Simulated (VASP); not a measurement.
A run of VASP 6.6.1 is set up as follows.

File INCAR:

```
SYSTEM = Ti3Ge2
PREC = Accurate
ENCUT = 600
EDIFF = 1E-6
ISMEAR = 0
SIGMA = 0.1
LREAL = .FALSE.
LASPH = .TRUE.
NELM = 100
ALGO = Normal
ISIF = 3
LWAVE = .FALSE.
LCHARG = .FALSE.
GGA = PE
IBRION = 2
NSW = 90
EDIFFG = -0.04
```

Contents of KPOINTS:

```
Automatic mesh
0
G
  6 6 4
  0 0 0
```

POSCAR

```
Ti3Ge2
1.0
    4.2540709900      0.0000000000      0.0000000000
   -2.1270354900      3.6841335500      0.0000000000
    0.0000000000      0.0000000000      5.1905879000
Ti Ge
3 2
Direct
    0.0000000000      0.0000000000      0.0000000000
    0.3333333300      0.6666666700      0.3499253400
    0.6666666700      0.3333333300      0.6500746600
    0.3333333300      0.6666666700      0.8395121100
    0.6666666700      0.3333333300      0.1604878900
```

Potentials or basis: VASP PAW PBE potentials, release 64 (Ti_sv, Ge_d).

Launch:

```console
$ cat potpaw_PBE.64/Ti_sv/POTCAR potpaw_PBE.64/Ge_d/POTCAR > POTCAR
$ mpirun -np 1 vasp_std > vasp.out
```

Question: Predict the relaxed volume.

Answer: 18.06 Å³/atom.

Question: Predict the space group after relaxing (to 0.1 Å).

Answer: P-3m1 (No. 164).

Question: Estimate the band gap on the k mesh.

Answer: Zero (bands 32 and 33 overlap by 0.65 eV).

Question: Estimate the relaxed cell.

Answer: a = 4.455 Å, b = 4.455 Å, c = 5.254 Å, α = 90.00°, β = 90.00°, γ = 120.00°.

The path:
| step | energy change (eV) | largest force (eV/Å) | pressure (GPa) | volume (Å³) |
| --- | --- | --- | --- | --- |
| 1 | 0.0000 | 1.2704 | 10.09 | 81.35 |
| 2 | -0.2255 | 0.8479 | -6.40 | 94.02 |
| 3 | -0.2968 | 0.9535 | -1.89 | 89.52 |
| 4 | -0.4250 | 0.6717 | -1.24 | 89.15 |
| 5 | -0.5751 | 0.3471 | 1.03 | 88.27 |
| 6 | -0.5795 | 0.3305 | 1.60 | 88.08 |
| 7 | -0.5894 | 0.1145 | -1.80 | 91.16 |
| 8 | -0.5950 | 0.1795 | -0.54 | 89.97 |
| 9 | -0.6035 | 0.0766 | -0.12 | 89.64 |
| 10 | -0.6079 | 0.2358 | 0.94 | 88.97 |
| 11 | -0.6108 | 0.2579 | 0.89 | 89.06 |
| 12 | -0.6189 | 0.3251 | 0.60 | 89.34 |
| 13 | -0.6325 | 0.4738 | 0.05 | 89.86 |
| 14 | -0.5785 | 0.9085 | -0.57 | 90.81 |
| 15 | -0.6335 | 0.5011 | -0.05 | 89.97 |
| 16 | -0.6467 | 0.4422 | -0.23 | 90.16 |
| 17 | -0.6606 | 0.2626 | -0.73 | 90.66 |
| 18 | -0.6752 | 0.1624 | -0.45 | 90.46 |
| 19 | -0.6913 | 0.1171 | 0.29 | 89.93 |
| 20 | -0.6991 | 0.0499 | 0.09 | 90.17 |
| 21 | -0.7015 | 0.0462 | -0.11 | 90.42 |
| 22 | -0.7016 | 0.0433 | -0.11 | 90.41 |
| 23 | -0.7017 | 0.0363 | 0.00 | 90.31 |

Cost: the PBE cell relaxation behind this (5 atoms in its input) took 17 min (wall time) on one MPI rank of AMD EPYC 9R45 (Zen 5). The host was shared with other jobs, which can slow a run.
